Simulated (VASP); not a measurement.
Crystal: MgS.

```
CELL_PARAMETERS angstrom
0.00000 2.60152 2.60152
2.60152 0.00000 2.60152
2.60152 2.60152 0.00000
ATOMIC_POSITIONS crystal
Mg 0.00000 0.00000 0.00000
S 0.50000 0.50000 0.50000
```

Base run:

| Property | Result |
| --- | --- |
| Program | VASP 6.6.1 |
| Functional | r2SCAN |
| Potentials or basis | VASP PAW PBE potentials, release 64 (Mg, S) |
| Cutoff | 660 eV |
| k mesh | 6 × 6 × 6 |
| Occupations | gaussian, width 0.01 eV |
| Spin | no spin polarisation |

Its results: band gap on the k mesh 3.43 eV (least direct gap 4.62 eV); pressure -0.4 GPa.

**Question.** After a change of settings the same cell gave: band gap on the k mesh 3.75 eV (least direct gap 4.81 eV); pressure -0.4 GPa. Which change was it?
A. occupations from gaussian, width 0.01 eV to methfessel-paxton, width 0.5 eV
B. functional from r2SCAN to HSE06; cutoff from 660 eV to 520 eV; k mesh from 6 × 6 × 6 to 4 × 4 × 4
C. functional from r2SCAN to LDA; potentials or basis from VASP PAW PBE potentials, release 64 (Mg, S) to VASP PAW LDA potentials, release 64 (Mg, S); cutoff from 660 eV to 600 eV

**Answer.** B.

Caveats: some runs use coarse meshes; the PAW data sets were made with another functional, which shifts forces and pressure a little.

Wall time of the runs with 2 atoms in the input: LDA single point, 9.8 s on one MPI rank of Intel Xeon (Emerald Rapids); r2SCAN single point (2 runs), 22 to 50 s each on one MPI rank of Intel Xeon 8481C; HSE06 single point, 2.8 min on one MPI rank of Intel Xeon 8481C. Launch command: `mpirun -np 1 vasp_std > vasp.out`. Each time covers all that its run computed. The hosts were shared, so the times are rough.
